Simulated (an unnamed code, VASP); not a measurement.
## One calculation of MoS2, two programs

INCAR

```
SYSTEM = MoS2
PREC = Accurate
ENCUT = 520
EDIFF = 1E-7
ISMEAR = -1
SIGMA = 0.02
LREAL = .False.
LASPH = .True.
NELM = 80
ALGO = Normal
ISIF = 2
LWAVE = .False.
LCHARG = .False.
LDIPOL = .True.
IDIPOL = 3
DIPOL = 0.5 0.5 0.294
GGA = PE
NBANDS = 20
```

The input KPOINTS:

```
Automatic mesh
0
Gamma
  12 12 1
  0 0 0
```

Contents of POSCAR:

```
MoS2
1.0
    3.1838772673      0.0000000000      0.0000000000
   -1.5919386337      2.7573185960      0.0000000000
    0.0000000000      0.0000000000     30.5725179208
Mo S
1 2
Direct
    0.3333333333      0.6666666667      0.2943820337
    0.6666666667      0.3333333333      0.3451609902
    0.6666666667      0.3333333333      0.2436030772
```

Input for the unnamed code:

```yaml
crystal:
  lattice:
    - [3.1838772673, 0.0, 0.0]
    - [-1.5919386337, 2.757318596, 0.0]
    - [0.0, 0.0, 30.5725179208]
  atoms:
    - { symbol: Mo, position: [0.3333333333, 0.6666666667, 0.2943820337] }
    - { symbol: S, position: [0.6666666667, 0.3333333333, 0.3451609902] }
    - { symbol: S, position: [0.6666666667, 0.3333333333, 0.2436030772] }
  periodic: [true, true, false]
kpoints:
  mp_grid: { grid: [12, 12, 1] }
  band_path:
    path:
      - [0, 0, 0]
      - [0.5, 0, 0]
      - [0.3333333333333, 0.3333333333333, 0]
      - [0, 0, 0]
    npoints: 10
hamiltonian:
  xc: pbe
scf:
  occupations: { method: fermi_dirac, width: 0.02 }
  n_extra_bands: 4
output:
  forces: true
  stress: true
  eigenvalues: true
```

Alike in both runs: task single point; functional PBE; k mesh 12 × 12 × 1; occupations fermi-dirac, width 0.02 eV; no spin polarisation.

|  | VASP | unnamed code |
| --- | --- | --- |
| version | VASP 6.6.1 | unnamed code |
| potentials or method | VASP PAW PBE potentials, release 64 (Mo_sv, S) | plane waves, PAW |
| plane-wave cutoff (eV) | 520 | 420 |
| valence electrons in the cell | 26 | 26 |

VASP gave:

| Quantity | Value |
| --- | --- |
| gap on the k mesh at the Fermi level (eV) | 1.61 |
| rms of the force components (eV/Å) | 0.088 |

**Question.** Estimate the unnamed code's values.

**Answer.** gap on the k mesh at the Fermi level (eV): 1.59; rms of the force components (eV/Å): 0.093.

Atom by atom the forces differ by 0.006 eV/Å (rms over components).

Time and hardware:

- unnamed code: 4.6 s of wall time on 4 threads of an Arm Neoverse V2, started by `dft run input.yaml --threads 4 --pin off --max-ram 7372MiB --backend cpu --events-out ev --progress --plain --runs-dir out`.

Each run was timed once on a host shared with other jobs, which can slow it. A time includes anything else that the run computed. The unnamed code was a development build.
